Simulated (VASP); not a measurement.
Here is a VASP 6.6.1 calculation.

INCAR

```
SYSTEM = Cl
ALGO     = Normal         ! electronic algorithm
EDIFF    = 1E-7           ! SCF threshold, eV
ENCUT    = 520            ! plane-wave cutoff, eV
GGA      = RE             ! functional
ISIF     = 2              ! what is computed and relaxed
ISMEAR   = -1             ! smearing method
LASPH    = .TRUE.         ! aspherical terms in the spheres
LCHARG   = .TRUE.         ! write CHGCAR
LELF     = .TRUE.         ! ELF
LREAL    = .FALSE.        ! projectors in reciprocal space
LVHAR    = .TRUE.       
LWAVE    = .FALSE.        ! write WAVECAR
NBANDS   = 14             ! bands
NELM     = 100            ! most SCF steps
PREC     = Accurate       ! precision mode
SIGMA    = 0.01           ! smearing width, eV
```

File KPOINTS:

```
k-points
0
G
  1 1 1
  0 0 0
```

File POSCAR:

```
Cl
1.0
   12.0000000000      0.0000000000      0.0000000000
    0.0000000000     12.3000000000      0.0000000000
    0.0000000000      0.0000000000     12.6000000000
Cl
2
Direct
    0.5000000000      0.5000000000      0.4201936733
    0.5000000000      0.5000000000      0.5798063267
```

Potentials or basis: VASP PAW PBE potentials, release 64 (Cl).

Run with:

```console
$ cat potpaw_PBE.64/Cl/POTCAR > POTCAR
$ mpirun -np 1 vasp_gam > vasp.out
```

What does it give for the largest force?

0.201 eV/Å.

Estimate the gap between the frontier levels.

2.99 eV.

Forces on the atoms (eV/Å):
```
Cl   0.000  0.000  0.201
Cl   0.000  0.000 -0.201
```

Caveat: the PAW data sets were made with another functional, which shifts forces and pressure a little.

Timing: the revPBE single point behind this (2 atoms in its input) took 95 s on one MPI rank of AMD EPYC 9R45 (Zen 5). The host was shared with other jobs.
